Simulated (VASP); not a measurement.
Crystal: CaZrN.

```
Ca Zr N
1.0
     4.16962    0.00000    0.00000
    -2.08481    3.61099    0.00000
     0.00000    0.00000    6.69463
Ca Zr N
2 2 2
Direct
  0.66667 0.33333 0.75000
  0.33333 0.66667 0.25000
  0.00000 0.00000 0.50000
  0.00000 0.00000 0.00000
  0.66667 0.33333 0.25000
  0.33333 0.66667 0.75000
```

The cell was generated, and may not be a known phase.

Base run:

```yaml
Program: VASP 6.6.1
Functional: PBE
Potentials_or_basis: VASP PAW PBE potentials, release 64 (Ca_sv, Zr_sv, N)
Cutoff: 600 eV
k_mesh: 6 × 6 × 4
Occupations: gaussian, width 0.1 eV
Spin: no spin polarisation
```

Its results: pressure -0.5 GPa.

Task: The run is repeated on the same cell with these changes: spin from no spin polarisation to collinear spin; further incar settings from ALGO = Normal; EDIFF = 1e-06; NBANDS = 36 to ALGO = Normal; EDIFF = 1e-06; NBANDS = 40. What comes out?

Result: Pressure 1.3 GPa; net moment 3.89 μB per cell; site moments Ca +0.23; Zr +1.11; N -0.03 μB.

Of two timed runs behind this (PBE single point; inputs of 6 atoms), the shorter took 3.4 min of wall time and the longer 7.9 min, on one MPI rank of Intel Xeon 8259CL. Launch command: `mpirun -np 1 vasp_std > vasp.out`. The hosts were shared with other jobs.
